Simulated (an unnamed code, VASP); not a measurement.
Two plane-wave programs on Sc

```xyz
3
Lattice="5.1371 0.0000 0.0000 -2.5685 4.4488 0.0000 0.0000 0.0000 3.2248" Properties=species:S:1:pos:R:3 pbc="T T T"
Sc    0.0000    0.0000    0.0000
Sc    0.0000    2.9659    1.6124
Sc    2.5685    1.4829    1.6124
```

Alike in both runs: functional r2SCAN; k mesh 6 × 6 × 6; occupations gaussian, width 0.1 eV; no spin polarisation.

The unnamed code relaxed the structure, and its values are those at the end. VASP's run is a single point on that final structure, the one shown.

|  | VASP | unnamed code |
| --- | --- | --- |
| version | VASP 6.6.1 | unnamed code |
| potentials or method | VASP PAW PBE potentials, release 64 (Sc_sv) | scalar-relativistic, plane waves, PAW |
| plane-wave cutoff (eV) | 520 | 500 |
| valence electrons in the cell | 33 | 33 |

```tsv
	VASP	unnamed code	unnamed code less VASP
gap on the k mesh at the Fermi level (eV)	none	none	-
pressure (GPa)	0.4	0.2	-0.20
```

VASP's potentials were made for PBE, not for r2SCAN. A gap of «none» marks a metal or a gap that the smearing closes. The functional is the same, so the differences come from potentials, cutoffs and numerics.

Time and hardware:

- unnamed code: 23 s of wall time on 1 thread of a virtual AMD Turin (Zen 5), started by `dft run input.yaml --threads 1 --pin off --max-ram 2560MiB --backend cpu --events-out ev --progress --plain --runs-dir out`.

Each run was timed once on a host shared with other jobs, which can slow it. The unnamed code's time covers its whole relaxation, of 5 steps. The unnamed code was a development build. These times show the scale of the cost.
